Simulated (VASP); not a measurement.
Set up this calculation in VASP 6.6.1, as the native input.

```yaml
Task: relaxation of cell and atoms
Functional: LDA
Potentials_or_basis: VASP PAW LDA potentials, release 64 (Ta_pv, As)
Cutoff: 600 eV
k_mesh: 10 × 10 × 10
Occupations: fermi-dirac, width 0.02 eV
Spin: no spin polarisation
Dipole_correction: no
Further_INCAR_settings: ALGO = Normal; EDIFF = 1e-07; IBRION = 2; EDIFFG = -0.005; NSW = 80; ISIF = 3
```

The structure of TaAs lies in POSCAR:

```
TaAs
1.0
   -1.7308657343      1.7308657343      5.8732723552
    1.7308657343     -1.7308657343      5.8732723552
    1.7308657343      1.7308657343     -5.8732723552
Ta As
2 2
Direct
    0.5001644894      1.0001644894      0.5000000000
    0.7501644894      0.7501644894      0.0000000000
    0.0824349306      0.5824349306      0.5000000000
    0.3324349306      0.3324349306      0.0000000000
```

The input as run:

INCAR

```
PREC     = Accurate       # precision mode
ENCUT    = 600            # plane-wave cutoff, eV
EDIFF    = 1E-7           # SCF threshold, eV
ISMEAR   = -1             # smearing method
SIGMA    = 0.02           # smearing width, eV
LREAL    = False          # projectors in reciprocal space
LASPH    = True           # aspherical terms in the spheres
NELM     = 80             # most SCF steps
ALGO     = Normal         # electronic algorithm
ISIF     = 3              # what is computed and relaxed
LWAVE    = False          # write WAVECAR
LCHARG   = False          # write CHGCAR
IBRION   = 2              # ionic algorithm
NSW      = 80             # ionic steps
EDIFFG   = -0.005         # ionic threshold
```

KPOINTS

```
Automatic mesh
0
Gamma
  10 10 10
```

Potentials or basis: VASP PAW LDA potentials, release 64 (Ta_pv, As).

Run with:

```sh
$ cat potpaw_LDA.64/Ta_pv/POTCAR potpaw_LDA.64/As/POTCAR > POTCAR
$ mpirun -np 1 vasp_std > vasp.out
```

Results of the run:

```json
{
  "Relaxed volume": "16.78 Å³/atom",
  "Relaxed cell": "a = 6.254 Å, b = 6.254 Å, c = 6.254 Å, α = 148.35°, β = 148.35°, γ = 45.37°",
  "Space group after relaxing (to 0.1 Å)": "I4_1md (No. 109)",
  "Energy gained by relaxing": "22.5 meV/atom",
  "Ionic steps": "10",
  "Pressure after relaxing": "0.0 GPa",
  "Band gap on the k mesh": "0.01 eV (least direct gap 0.03 eV)"
}
```

Caveat: spin-orbit coupling is left out, which moves the levels of the heavy elements.

Run time: 29 min on 1 thread of Intel(R) Xeon(R) 6975P-C (Granite Rapids) (shared host), peak memory 0.42 GiB.
